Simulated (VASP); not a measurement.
# C (Fd-3m) in VASP: a series of runs, part 2 of 2

VASP 6.6.1.

**3. Relaxation of cell and atoms, LDA**

File INCAR:

```
ALGO = Normal
EDIFF = 1E-7
EDIFFG = -0.002
ENCUT = 600
GGA = CA
GGA_COMPAT = F
IBRION = 2
ISIF = 3
ISMEAR = 0
LASPH = T
LCHARG = F
LREAL = F
LWAVE = F
NELM = 120
NELMIN = 4
NSW = 100
PREC = Accurate
SIGMA = 0.02
```

File KPOINTS:

```
k-points
0
Gamma
  16 16 16
```

File POSCAR:

```
C
1.0
    0.0000000000      1.7660493903      1.7660493903
    1.7660493903      0.0000000000      1.7660493903
    1.7660493903      1.7660493903      0.0000000000
C
2
Direct
    0.5000000000      0.5000000000      0.5000000000
    0.7500000000      0.7500000000      0.7500000000
```

Potentials or basis: VASP PAW LDA potentials, release 64 (C).

On the command line:

```
> cat potpaw_LDA.64/C/POTCAR > POTCAR
> mpirun -np 1 vasp_std > vasp.out
```

OUTCAR:

```text
EDIFF = 1E-7
   EDIFFG = -0.002
   ENCUT = 600
   GGA = CA
   IBRION = 2
   ISIF = 3
   ISMEAR = 0
   LASPH = T
   LREAL = F
   NELM = 120
   NELMIN = 4
   NSW = 100
   PREC = Accurate

 ion  position               nearest neighbor table
   1  0.500  0.500  0.500-   2 1.53   2 1.53   2 1.53   2 1.53
   2  0.750  0.750  0.750-   1 1.53   1 1.53   1 1.53   1 1.53

  LATTYP: Found a face centered cubic cell.
 ALAT       =     3.5320987806

  Lattice vectors:

 A1 = (   0.0000000000,   1.7660493903,   1.7660493903)
 A2 = (   1.7660493903,   0.0000000000,   1.7660493903)
 A3 = (   1.7660493903,   1.7660493903,   0.0000000000)

Analysis of symmetry for initial positions (statically):
=====================================================================
 Subroutine PRICEL returns:
 Original cell was already a primitive cell.

 Routine SETGRP: Setting up the symmetry group for a
 face centered cubic supercell.

 Subroutine GETGRP returns: Found 48 space group operations
 (whereof 24 operations were pure point group operations)
 out of a pool of 48 trial point group operations.

The static configuration has the point symmetry T_d .
 The point group associated with its full space group is O_h .

Analysis of symmetry for dynamics (positions and initial velocities):
=====================================================================
 Subroutine PRICEL returns:
 Original cell was already a primitive cell.

 Routine SETGRP: Setting up the symmetry group for a
 face centered cubic supercell.

 Subroutine GETGRP returns: Found 48 space group operations
 (whereof 24 operations were pure point group operations)
 out of a pool of 48 trial point group operations.

The dynamic configuration has the point symmetry T_d .
 The point group associated with its full space group is O_h .

 Subroutine INISYM returns: Found 48 space group operations
 (whereof 24 operations are pure point group operations),
 and found     1 'primitive' translations

----------------------------------------------------------------------------------------

                                     Primitive cell

  volume of cell :      11.0164

  direct lattice vectors                    reciprocal lattice vectors
     0.000000000  1.766049390  1.766049390    -0.283117790  0.283117790  0.283117790
     1.766049390  0.000000000  1.766049390     0.283117790 -0.283117790  0.283117790
     1.766049390  1.766049390  0.000000000     0.283117790  0.283117790 -0.283117790

  length of vectors
     2.497571000  2.497571000  2.497571000     0.490374396  0.490374396  0.490374396

  position of ions in fractional coordinates (direct lattice)
     0.500000000  0.500000000  0.500000000
     0.750000000  0.750000000  0.750000000

  ion indices of the primitive-cell ions
   primitive index   ion index
                 1           1
                 2           2

----------------------------------------------------------------------------------------

 KPOINTS: k-points

Automatic generation of k-mesh.
 Grid dimensions read from file:
 generate k-points for:   16   16   16

 Generating k-lattice:

  Cartesian coordinates                     Fractional coordinates (reciprocal lattice)
[... 49 lines left out ...]
   NGXF,Y,Z  is equivalent  to a cutoff of  26.63, 26.63, 26.63 a.u.
 SYSTEM =  unknown system
   PREC   = accura    normal or accurate (medium, high low for compatibility)
   ISTART =      0    job   : 0-new  1-cont  2-samecut
   ICHARG =      2    charge: 1-file 2-atom 10-const
   ISPIN  =      1    spin polarized calculation?
   LNONCOLLINEAR =      F non collinear calculations
   LSORBIT =      F    spin-orbit coupling
   LASPH  =      T    aspherical Exc in radial PAW
   ENCUT  =  600.0 eV  44.10 Ry    6.64 a.u.   4.99  4.99  4.99*2*pi/ulx,y,z
   NELM   =    120;   NELMIN=  4; NELMDL= -5     # of ELM steps
   EDIFF  = 0.1E-06   stopping-criterion for ELM
   LREAL  =      F    real-space projection
   EDIFFG = -.2E-02   stopping-criterion for IOM
   NSW    =    100    number of steps for IOM
   IBRION =      2    ionic relax: 0-MD 1-quasi-New 2-CG
   NFREE  =      1    steps in history (QN), initial steepest desc. (CG)
   ISIF   =      3    stress and relaxation
   ISYM   =      2    0-nonsym 1-usesym 2-fastsym
   POTIM  = 0.5000    time-step for ionic-motion
   TEBEG  =    0.0;   TEEND  =   0.0 temperature during run
   PSTRESS=    0.0 pullay stress
   NELECT =       8.0000    total number of electrons
   NUPDOWN=      -1.0000    fix difference up-down
   EMIN   =  10.00;   EMAX   =-10.00  energy-range for DOS
   EFERMI =   0.00;   METHOD = LEGACY
   ISMEAR =     0;   SIGMA  =   0.02  broadening in eV -4-tet -1-fermi 0-gaus
   EFERMI_NEDOS =   21; number of points for ismear=-14 and -15
   IALGO  =     38    algorithm
   IMIX   =      4    mixing-type and parameters
     AMIX     =   0.40;   BMIX     =  1.00
     AMIX_MAG =   1.60;   BMIX_MAG =  1.00
  volume/ion in A,a.u.               =       5.51        37.17
  Fermi-wavevector in a.u.,A,eV,Ry     =   1.471495  2.780721 29.460642  2.165296
  Thomas-Fermi vector in A             =   2.586624
   LORBIT       =      0    0 simple, 1 ext, 2 COOP (PROOUT), +10 PAW based schemes
   GGA     = CA    functional components
   LHFCALC =     F    Hartree Fock is set to
   AEXX    =    0.0000 exact exchange contribution
   IVDW    =     0    specifies the selected vdW correction
   LEPSILON=     F    determine dielectric tensor
   LRPA    =     F    only Hartree local field effects (RPA)
 conjugate gradient relaxation of ions
 non-spin polarized calculation
 Gauss-broadening in eV      SIGMA  =   0.02
  energy-cutoff  :      600.00
  volume of cell :       11.02
 maximum number of plane-waves:       380
   NGX =  9   NGY =  9   NGZ =  9

--------------------------------------- Ionic step        1  -------------------------------------------

 number of electron       7.9999998 magnetization

 Free energy of the ion-electron system (eV)
  ---------------------------------------------------
  ext. energy  EPLUGINS =         0.00000000
  ---------------------------------------------------
  free energy    TOTEN  =       -20.25211828 eV

  energy without entropy =      -20.25211828  energy(sigma->0) =      -20.25211828

------------------------ aborting loop because EDIFF is reached ----------------------------------------

  FORCE on cell =-STRESS in cart. coord.  units (eV):
  Direction    XX          YY          ZZ          XY          YZ          ZX
  --------------------------------------------------------------------------------------
  -------------------------------------------------------------------------------------
  Total        0.0473591      0.0473591      0.0473591     -0.0000000      0.0000000      0.0000000
  in kB        6.8877264      6.8877264      6.8877264     -0.0000000      0.0000000      0.0000000
  external PRESSURE =       6.8877264 kB  Pullay stress =       0.0000000 kB
[... 59 lines left out ...]
--------------------------------------- Ionic step        3  -------------------------------------------

 number of electron       7.9999998 magnetization

 Free energy of the ion-electron system (eV)
  ---------------------------------------------------
  ext. energy  EPLUGINS =         0.00000000
  ---------------------------------------------------
  free energy    TOTEN  =       -20.25215333 eV

  energy without entropy =      -20.25215333  energy(sigma->0) =      -20.25215333

 E-fermi :  10.2343     XC(G=0): -13.6345

 val. band max:       10.1328582002   @ k =   0.0000   0.0000   0.0000
 cond. band min:      14.2996789025   @ k =   0.3750   0.3750   0.0000
 fundamental gap:      4.1668207023
 Fermi energy:        10.2342960228

 k-point     1 :       0.0000    0.0000    0.0000
  band No.  band energies     occupation
      1     -11.5589      2.00000
      2      10.1329      2.00000
      3      10.1329      2.00000
      4      10.1329      2.00000
      5      15.7540      0.00000
      6      15.7540      0.00000
      7      15.7540      0.00000
      8      24.3290      0.00000
[... 243 lines left out ...]
 k-point    24 :      -0.0625    0.0625    0.0000
  band No.  band energies     occupation
      1     -11.2656      2.00000
      2       8.7029      2.00000
      3       9.0275      2.00000
      4       9.9501      2.00000
      5      16.0520      0.00000
      6      16.6044      0.00000
      7      16.9051      0.00000
      8      24.4579      0.00000

 [... further k-points ...]

------------------------ aborting loop because EDIFF is reached ----------------------------------------

  FORCE on cell =-STRESS in cart. coord.  units (eV):
  Direction    XX          YY          ZZ          XY          YZ          ZX
  --------------------------------------------------------------------------------------
  -------------------------------------------------------------------------------------
  Total        0.0001173      0.0001173      0.0001173      0.0000000      0.0000000      0.0000000
  in kB        0.0170310      0.0170310      0.0170310      0.0000000      0.0000000      0.0000000
  external PRESSURE =       0.0170310 kB  Pullay stress =       0.0000000 kB
[... 17 lines left out ...]
  FREE ENERGIE OF THE ION-ELECTRON SYSTEM (eV)
  ---------------------------------------------------
  free  energy   TOTEN  =       -20.2521533332 eV

  energy  without entropy=      -20.2521533332  energy(sigma->0) =      -20.25215333

 reached required accuracy - stopping structural energy minimisation
```

OSZICAR:

```text
N       E                     dE             d eps       ncg     rms          rms(c)
DAV:   1    -0.791910811883E+00   -0.79191E+00   -0.55447E+03  2448   0.108E+03
DAV:   2    -0.210051884009E+02   -0.20213E+02   -0.19527E+02  3744   0.121E+02
DAV:   3    -0.211180821166E+02   -0.11289E+00   -0.11289E+00  2528   0.120E+01
[... 16 lines left out ...]
       N       E                     dE             d eps       ncg     rms          rms(c)
DAV:   1    -0.202521724150E+02   -0.79548E-04   -0.11665E-03  2624   0.352E-01    0.306E-02
DAV:   2    -0.202521583674E+02    0.14048E-04   -0.12624E-05  2512   0.344E-02    0.158E-02
DAV:   3    -0.202521533411E+02    0.50262E-05   -0.11690E-05  2472   0.267E-02    0.222E-03
DAV:   4    -0.202521533332E+02    0.79810E-08   -0.29623E-08  2104   0.238E-03
   3 F= -.20252153E+02 E0= -.20252153E+02  d E =-.350505E-04
```

CONTCAR:

```text
C
   1.00000000000000
    -0.0000000000000000    1.7669209132456967    1.7669209132456967
     1.7669209132456967   -0.0000000000000000    1.7669209132456967
     1.7669209132456967    1.7669209132456967   -0.0000000000000000
  C
     2
Direct
     0.5000000000000000    0.5000000000000000    0.5000000000000000
     0.7500000000000000    0.7500000000000000    0.7500000000000000

  0.00000000E+00  0.00000000E+00  0.00000000E+00
  0.00000000E+00  0.00000000E+00  0.00000000E+00
```

Run time: 18 s. Hardware: 1 thread of Intel Xeon 8481C, shared host; peak memory 0.12 GiB.

Results:

* Free energy: -20.2522 eV
* Relaxed volume: 5.52 Å³/atom
* Relaxed cell: a = 2.499 Å, b = 2.499 Å, c = 2.499 Å, α = 60.00°, β = 60.00°, γ = 60.00°
* Space group after relaxing (to 0.1 Å): Fd-3m (No. 227)
* Energy gained by relaxing: 0.0 meV/atom
* Ionic steps: 3
* Pressure after relaxing: 0.0 GPa
* Band gap on the k mesh: 4.17 eV (least direct gap 5.62 eV)

Final structure:
```
CELL_PARAMETERS angstrom
0.00000 1.76692 1.76692
1.76692 0.00000 1.76692
1.76692 1.76692 0.00000
ATOMIC_POSITIONS crystal
C 0.50000 0.50000 0.50000
C 0.75000 0.75000 0.75000
```
